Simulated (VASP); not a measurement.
Here is a VASP 6.6.1 calculation.

Contents of INCAR:

```
SYSTEM = Pt
  PREC = Accurate
  ENCUT = 520
  EDIFF = 1E-7
  ISMEAR = 0
  SIGMA = 0.15
  LREAL = .FALSE.
  LASPH = .TRUE.
  NELM = 100
  ALGO = Fast
  ISIF = 2
  LWAVE = .FALSE.
  LCHARG = .FALSE.
  GGA = PE
  NBANDS = 11
```

Contents of KPOINTS:

```
regular mesh
0
G
  20 20 20
  0 0 0
```

File POSCAR:

```
Pt
1.0
    0.0992482356      2.0941377706      2.0941377706
    2.0941377706      0.0992482356      2.0941377706
    2.0941377706      2.0941377706      0.0992482356
Pt
1
Direct
    0.0000000000      0.0000000000      0.0000000000
```

Potentials or basis: VASP PAW PBE potentials, release 64 (Pt).

Command:

```bash
$ cat potpaw_PBE.64/Pt/POTCAR > POTCAR
$ mpirun -np 1 vasp_std > vasp.out
```

Problem. What does it give for the pressure?

Solution. -16.1 GPa.

Problem. What does it give for the band gap on the k mesh?

Solution. Zero (bands 5 and 6 overlap by 1.87 eV).

Stress tensor (GPa, compression positive):
```
-16.13  -1.75  -1.75
 -1.75 -16.13  -1.75
 -1.75  -1.75 -16.13
```

Caveat: the cell stands under tension; spin-orbit coupling is left out, which moves the levels of the heavy elements.

Run time: the PBE single point behind this took 1.7 min of wall time on one MPI rank of Intel Xeon Platinum 8259CL (Skylake/Cascade Lake). The host was shared with other jobs, which can slow a run.
